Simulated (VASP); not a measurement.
A run of VASP 6.6.1 is set up as follows.

File INCAR:

```
SYSTEM = B3F2
PREC = Accurate
ENCUT = 600
EDIFF = 1E-6
ISMEAR = 0
SIGMA = 0.1
LREAL = .False.
LASPH = .True.
NELM = 200
ALGO = Normal
ISIF = 2
LWAVE = .False.
LCHARG = .True.
ISPIN = 2
MAGMOM = 0 0 0 0 0 0 1 1 1 1
LORBIT = 11
GGA = PE
LELF = .True.
LVHAR = .True.
NBANDS = 38
GGA_COMPAT = .False.
```

The input KPOINTS:

```
Automatic mesh
0
Gamma
  6 6 2
  0 0 0
```

The input POSCAR:

```
B3F2
1.0
    3.1877114100      0.0000000000      0.0000000000
   -1.5938557100      2.7606390600      0.0000000000
    0.0000000000      0.0000000000      9.5322426100
B F
6 4
Direct
    0.0000000000      0.0000000000      0.2500000000
    0.0000000000      0.0000000000      0.7500000000
    0.3333333300      0.6666666700      0.9300000100
    0.6666666700      0.3333333300      0.4300000100
    0.3333333300      0.6666666700      0.5699999900
    0.6666666700      0.3333333300      0.0699999900
    0.3333333300      0.6666666700      0.1430000100
    0.6666666700      0.3333333300      0.6430000100
    0.3333333300      0.6666666700      0.3569999900
    0.6666666700      0.3333333300      0.8569999900
```

Potentials or basis: VASP PAW PBE potentials, release 64 (B, F).

The run is started by

```sh
$ cat potpaw_PBE.64/B/POTCAR potpaw_PBE.64/F/POTCAR > POTCAR
$ mpirun -np 1 vasp_std > vasp.out
```

Q: Predict the band gap on the k mesh.

A: Zero (filled and empty bands overlap).

Q: Estimate the largest force.

A: 0.612 eV/Å.

Q: Predict the net moment.

A: 0.00 μB per cell.

Stress tensor (GPa, compression positive):
```
40.29  0.00  0.00
 0.00 40.29  0.00
 0.00  0.00 59.53
```

Caveat: the k points lie up to 0.38 Å⁻¹ apart, too coarse for converged energies and pressures of a metal.

Timing: the PBE single point behind this (10 atoms in its input) took 2.2 min (wall time) on one MPI rank of Intel Xeon (Emerald Rapids). The host was shared with other jobs, which can slow a run.
